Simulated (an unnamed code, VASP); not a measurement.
Two plane-wave programs on BaTiO3

POSCAR

```
BaTiO3
1.0
    3.9727519242      0.0000000000      0.0000000000
    0.0000000000      3.9727519242      0.0000000000
    0.0000000000      0.0000000000      4.2964239628
Ba Ti O
1 1 3
Direct
    0.5000000000      0.5000000000      0.5964468438
    0.0000000000      0.0000000000      0.1136734497
    0.0000000000      0.5000000000      0.0594218688
    0.5000000000      0.0000000000      0.0594218688
    0.0000000000      0.0000000000      0.5310329590
```

File INCAR.step1:

```
SYSTEM = BaTiO3
ALGO = Normal
EDIFF = 1E-4
ENCUT = 520
GGA = PE
ISMEAR = 0
LASPH = .True.
LCHARG = .False.
LREAL = .False.
LWAVE = .True.
NBANDS = 28
NELM = 100
PREC = Accurate
SIGMA = 0.02
```

Contents of INCAR.step2:

```
SYSTEM = BaTiO3
ALGO = Normal
EDIFF = 1E-6
ENCUT = 520
ISIF = 2
ISMEAR = 0
ISTART = 1
LASPH = .True.
LCHARG = .False.
LMIXTAU = .True.
LREAL = .False.
LWAVE = .False.
METAGGA = R2SCAN
NBANDS = 28
NELM = 100
PREC = Accurate
SIGMA = 0.02
```

File KPOINTS:

```
k-points
0
Gamma
  8 8 8
  0 0 0
```

Input for the unnamed code:

```yaml
crystal:
  lattice:
    - [3.9727519242, 0.0, 0.0]
    - [0.0, 3.9727519242, 0.0]
    - [0.0, 0.0, 4.2964239628]
  atoms:
    - { symbol: Ba, position: [0.5, 0.5, 0.5964468438] }
    - { symbol: Ti, position: [0.0, 0.0, 0.1136734497] }
    - { symbol: O, position: [0.0, 0.5, 0.0594218688] }
    - { symbol: O, position: [0.5, 0.0, 0.0594218688] }
    - { symbol: O, position: [0.0, 0.0, 0.531032959] }
basis:
  ecutwfc: 500
kpoints:
  mp_grid: { grid: [8, 8, 8] }
  band_path: { path: [VBM, CBM], npoints: 2 }
hamiltonian:
  xc: r2scan
scf:
  occupations: { method: gaussian, width: 0.02 }
output:
  forces: true
  stress: true
  eigenvalues: true
checkpoint:
  read: start.run
  write: ck
  compress: false
  write_wavefunctions: false
  write_every: 100000
```

Alike in both runs: task single point; functional r2SCAN; k mesh 8 × 8 × 8; occupations gaussian, width 0.02 eV; no spin polarisation.

```csv
,VASP,unnamed code
version,VASP 6.6.1,unnamed code
potentials or method,"VASP PAW PBE potentials, release 64 (Ba_sv, Ti_sv, O)","scalar-relativistic, plane waves, PAW"
plane-wave cutoff (eV),520,500
valence electrons in the cell,40,40
```

The unnamed code gave:

| Quantity | Value |
| --- | --- |
| gap on the k mesh at the Fermi level (eV) | 2.21 |
| least direct gap on the mesh (eV) | 2.84 |
| pressure (GPa) | -3.7 |
| traceless stress, the component that is largest in VASP (GPa) | -0.29 |
| rms of the force components (eV/Å) | 0.000 |

Problem. Which values does VASP return?

Solution. gap on the k mesh at the Fermi level (eV): 2.20; least direct gap on the mesh (eV): 2.85; pressure (GPa): -1.9; traceless stress, the component that is largest in VASP (GPa): -0.14; rms of the force components (eV/Å): 0.072.

VASP's potentials were made for PBE, not for r2SCAN. Atom by atom the forces differ by 0.072 eV/Å (rms over components). With one functional, cell and mesh, what is left measures potentials, basis and numerics.

Spin-orbit coupling is off throughout.

Cost of the runs:

|  | unnamed code | VASP |
| --- | --- | --- |
| wall time | 33 s | not given |
| run on | 1 thread | 1 core |
| processor | Intel Xeon Platinum 8488C (Sapphire Rapids) | Intel Xeon 6975P-C (Granite Rapids) |
| launch command | `dft run input.yaml --threads 1 --pin off --max-ram 2560MiB --backend cpu --events-out ev --progress --plain --runs-dir out` | `mpirun -np 1 vasp_std > vasp.out` |

Each time is that of a single run on a shared host, so it is rough. A run may also have computed things that aren't shown. The unnamed code was a development build. These times show the scale of the cost.
